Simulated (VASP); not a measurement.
Input of a VASP 6.6.1 run:

File INCAR:

```
ALGO     = Fast           # electronic algorithm
EDIFF    = 1E-6           # SCF threshold, eV
ENCUT    = 520            # plane-wave cutoff, eV
GGA      = PS             # functional
ISIF     = 2              # what is computed and relaxed
ISMEAR   = 0              # smearing method
LASPH    = T              # aspherical terms in the spheres
LCHARG   = F              # write CHGCAR
LREAL    = F              # projectors in reciprocal space
LWAVE    = F              # write WAVECAR
NBANDS   = 10             # bands
NELM     = 100            # most SCF steps
PREC     = Accurate       # precision mode
SIGMA    = 0.15           # smearing width, eV
```

Contents of KPOINTS:

```
k-points
0
Gamma
  22 22 22
```

File POSCAR:

```
Ir
1.0
    0.0000000000      1.8621090000      1.9197000000
    1.8621090000      0.0000000000      1.9197000000
    1.8621090000      1.8621090000      0.0000000000
Ir
1
Direct
    0.0000000000      0.0000000000      0.0000000000
```

Potentials or basis: VASP PAW PBE potentials, release 64 (Ir).

Run with:

```sh
$ cat potpaw_PBE.64/Ir/POTCAR > POTCAR
$ mpirun -np 1 vasp_std > vasp.out
```

(1) What does it give for the pressure?

(2) Predict the band gap on the k mesh.

Answers

(1) 26.3 GPa.

(2) zero (an odd number of electrons rules out a gap without spin polarisation).

Caveat: the cell differs from its parent crystal (strain -0.030 along x and y, +0.000 along z); the stress differs along the axes, from 17 to 31 GPa; the PAW data sets were made with another functional, which shifts forces and pressure a little; spin-orbit coupling is left out, which moves the levels of the heavy elements.

Cost: the PBEsol single point behind this needed 57 s (wall time) on one MPI rank of Intel Xeon 6975P-C (Granite Rapids). The host was shared, so the time is rough.
